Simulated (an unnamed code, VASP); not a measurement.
# Two plane-wave programs on C

```
C
1.0
     2.46514    0.00000    0.00000
    -1.23257    2.13488    0.00000
     0.00000    0.00000   46.22162
C
8
Direct
  0.00000 0.00000 0.39021
  0.66667 0.33333 0.39020
  0.00000 0.00000 0.46345
  0.33333 0.66667 0.46345
  0.00000 0.00000 0.53655
  0.66667 0.33333 0.53655
  0.00000 0.00000 0.60979
  0.33333 0.66667 0.60980
```

Alike in both runs: functional PBE; dispersion D3(BJ); k mesh 18 × 18 × 1; occupations gaussian, width 0.1 eV; no spin polarisation.

The unnamed code relaxed the structure, and its values are those at the end. VASP's run is a single point on that final structure, the one shown.

|  | VASP | unnamed code |
| --- | --- | --- |
| version | VASP 6.6.1 | unnamed code |
| potentials or method | VASP PAW PBE potentials, release 64 (C) | scalar-relativistic, plane waves, PAW |
| plane-wave cutoff (eV) | 520 | 420 |
| valence electrons in the cell | 32 | 32 |

```csv
,VASP,unnamed code,unnamed code less VASP
gap on the k mesh at the Fermi level (eV),0.02,0.02,0.000
least direct gap on the mesh (eV),0.02,0.02,0.000
```

The unnamed code's warnings: xc potential rough in thin density.

How long it took:

|  | unnamed code | VASP |
| --- | --- | --- |
| wall time | 86 s | not given |
| run on | 1 thread | 1 core |
| processor | Intel Xeon Platinum 8488C (Sapphire Rapids) | AMD EPYC 9R45 (Zen 5) |
| launch command | `dft run input.yaml --threads 1 --pin off --max-ram 2560MiB --backend cpu --events-out ev --progress --plain --runs-dir out` | `mpirun -np 1 vasp_std > vasp.out` |

Each time is that of a single run on a shared host, so it is rough. The unnamed code's time covers its whole relaxation, of 5 steps. The unnamed code was a development build.
